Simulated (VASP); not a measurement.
A run of VASP 6.6.1 is set up as follows.

INCAR

```
PREC = Accurate
ENCUT = 520
EDIFF = 1E-6
ISMEAR = -1
SIGMA = 0.01
LREAL = Auto
LASPH = T
NELM = 120
ALGO = Normal
ISIF = 2
LWAVE = F
LCHARG = F
GGA = PE
NBANDS = 168
GGA_COMPAT = F
```

The input KPOINTS:

```
Automatic mesh
0
Gamma
  2 2 2
  0.5 0.5 0.5
```

Contents of POSCAR:

```
Ga16CN16
1.0
    6.4372426918      0.0000000000      0.0000000000
   -3.2186213459      5.5748157015      0.0000000000
    0.0000000000      0.0000000000     10.4870679887
Ga N C
16 16 1
Direct
    0.3351645858      0.2079959417      0.2458882778
    0.1570420927      0.3336968709      0.5002848600
    0.3301397000      0.1686513019      0.7402908024
    0.1639692492      0.3407939707      0.9890375816
    0.3425021778      0.6412055715      0.2590906707
    0.1601591251      0.8360435522      0.4778016716
    0.3312208525      0.6712961556      0.7395780349
    0.1708688231      0.8425567886      0.9806608481
    0.8268506658      0.1725643159      0.2447751224
    0.6564888448      0.3335138032      0.4993876129
    0.8304906547      0.1710851550      0.7479048570
    0.6623563665      0.3423391936      0.9906793252
    0.7926100341      0.6487229463      0.2604365558
    0.6644249294      0.8448342273      0.5030410155
    0.8356093976      0.6725687474      0.7405316015
    0.6628039848      0.8366940353      0.9920268816
    0.3289588180      0.1797420551      0.4326592004
    0.1527683597      0.3443766958      0.1764811512
    0.3333227264      0.1794421947      0.9258376627
    0.1607196510      0.3349366791      0.6852439276
    0.3386010046      0.6647429690      0.4443358363
    0.1321998731      0.7603549750      0.2614229888
    0.3341706686      0.6708383160      0.9270336856
    0.1659113806      0.8380206356      0.6763088536
    0.8273155710      0.1728059716      0.4334544742
    0.6633113180      0.3404135481      0.1803117675
    0.8281812245      0.1717734404      0.9354141342
    0.6648997946      0.3363147892      0.6845796103
    0.8117427324      0.6651648908      0.4444644847
    0.6618627082      0.8361242753      0.1842543286
    0.8320690957      0.6742514040      0.9291963074
    0.6676808895      0.8415431161      0.6874970812
    0.1887243453     -0.0930680744      0.1636666274
```

Potentials or basis: VASP PAW PBE potentials, release 64 (Ga_d, N, C).

The run is started by

```bash
$ cat potpaw_PBE.64/Ga_d/POTCAR potpaw_PBE.64/N/POTCAR potpaw_PBE.64/C/POTCAR > POTCAR
$ mpirun -np 1 vasp_std > vasp.out
```

**Question.** What does it give for the largest force?

**Answer.** 0.727 eV/Å.

**Question.** Predict the pressure.

**Answer.** 6.9 GPa.

**Question.** Predict the band gap on the k mesh.

**Answer.** 0.14 eV.

Stress tensor (GPa, compression positive):
```
 6.44 -1.01 -0.08
-1.01  8.84 -0.46
-0.08 -0.46  5.56
```

Caveat: the k points lie up to 0.56 Å⁻¹ apart.

The PBE single point behind this (33 atoms in its input) took 55 min of wall time on one MPI rank of AMD EPYC 7R13. The host was shared with other jobs.
